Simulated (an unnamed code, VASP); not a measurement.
## Two plane-wave programs on MnCd

```
Cd Mn
1.0
     0.00000    2.67455    2.67455
     2.67455    0.00000    2.67455
     2.67455    2.67455    0.00000
Cd Mn
1 1
Direct
  0.50000 0.50000 0.50000
  0.00000 0.00000 0.00000
```

Alike in both runs: functional PBEsol; k mesh 8 × 8 × 8; non-collinear spin, spin-orbit coupling.

The unnamed code relaxed the structure, and its values are those at the end. VASP's run is a single point on that final structure, the one shown.

|  | VASP | unnamed code |
| --- | --- | --- |
| version | VASP 6.6.1 | unnamed code |
| potentials or method | VASP PAW PBE potentials, release 64 (Cd, Mn_pv) | PAW plane waves |
| plane-wave cutoff (eV) | 500 | 420 |
| occupations | fermi-dirac, width 0.1 eV | fermi-dirac |
| valence electrons in the cell | 25 | 35 |

|  | VASP | unnamed code | unnamed code less VASP |
| --- | --- | --- | --- |
| pressure (GPa) | 1.3 | 0.9 | -0.47 |
| net moment per atom (μB) | 1.86 | 1.86 | 0.000 |

VASP's potentials were made for PBE, not for PBEsol. VASP's potentials hold 25 valence electrons a cell and the unnamed code's 35, so a difference there can come from the potentials and not from the codes. The unnamed code's warnings: stress scf threshold loose.

How long it took:

|  | unnamed code | VASP |
| --- | --- | --- |
| wall time | 266 s | not given |
| run on | 2 threads | 1 core |
| processor | Arm Neoverse N1 | Intel Xeon 8259CL |
| launch command | `dft run input.yaml --threads 2 --pin off --max-ram 2560MiB --backend cpu --events-out ev --progress --plain --runs-dir out` | `mpirun -np 1 vasp_ncl > vasp.out` |

Each time is that of a single run on a host shared with other jobs, which can slow it. The unnamed code's time covers its whole relaxation. The unnamed code was a development build. These times show the scale of the cost.
